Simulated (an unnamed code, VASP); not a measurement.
**One calculation of H, two programs**

The input INCAR:

```
SYSTEM = H
PREC = Accurate
ENCUT = 520
EDIFF = 1E-7
ISMEAR = 0
SIGMA = 0.05
LREAL = .FALSE.
LASPH = .TRUE.
NELM = 150
ALGO = Normal
ISIF = 2
LWAVE = .FALSE.
LCHARG = .FALSE.
ISPIN = 2
MAGMOM = 1.05 1.05
LORBIT = 11
GGA = PE
NBANDS = 12
```

The input KPOINTS:

```
regular mesh
0
G
  6 6 6
  0 0 0
```

The input POSCAR:

```
H
1.0
    5.9645000000      0.0000000000      0.0000000000
   -2.9822500000      5.1654085209      0.0000000000
    0.0000000000      0.0000000000      4.2092000000
H
2
Direct
    0.3333333333      0.6666666667      0.2500000000
    0.6666666667      0.3333333333      0.7500000000
```

Input for the unnamed code:

```yaml
crystal:
  lattice:
    - [5.9645, 0.0, 0.0]
    - [-2.98225, 5.1654085209, 0.0]
    - [0.0, 0.0, 4.2092]
  atoms:
    - { symbol: H, position: [0.3333333333, 0.6666666667, 0.25], spin: 1.05 }
    - { symbol: H, position: [0.6666666667, 0.3333333333, 0.75], spin: 1.05 }
basis:
  ecutwfc: 520.0
kpoints:
  mp_grid: { grid: [6, 6, 6] }
hamiltonian:
  xc: pbe
scf:
  occupations: { method: gaussian, width: 0.05 }
output:
  forces: true
  stress: true
  eigenvalues: true
  populations: true
magnetization:
  spin_polarized: true
```

Alike in both runs: task single point; functional PBE; k mesh 6 × 6 × 6; occupations gaussian, width 0.05 eV; collinear spin.

```csv
,VASP,unnamed code
version,VASP 6.6.1,unnamed code
potentials or method,"VASP PAW PBE potentials, release 64 (H)","scalar-relativistic, plane waves, PAW"
plane-wave cutoff (eV),520,520
valence electrons in the cell,2,2
```

|  | VASP | unnamed code | unnamed code less VASP |
| --- | --- | --- | --- |
| gap on the k mesh at the Fermi level (eV) | 6.80 | 6.80 | +0.001 |
| least direct gap on the mesh (eV) | 7.15 | 7.11 | -0.032 |
| pressure (GPa) | 0.0 | 0.0 | +0.02 |
| net moment per atom (μB) | 1.00 | 1.00 | 0.000 |
| size of the moment on the site where the two differ most (μB) | 0.38 | 0.96 | +0.581 |

Site moments also hang on the region over which each program counts them. The unnamed code's warnings: nearly empty spin channel levels not settled, published levels not confirmed, stability check not made.

Cost of the runs:

- unnamed code: 15 s of wall time on 1 thread of an Arm Neoverse V1, started by `dft run input.yaml --threads 1 --pin off --max-ram 2048MiB --backend cpu --events-out ev --progress --plain --runs-dir out`.

Each time is that of a single run on a shared host, so it is rough. A run may also have computed things that aren't shown. The unnamed code was a development build. These times show the scale of the cost.
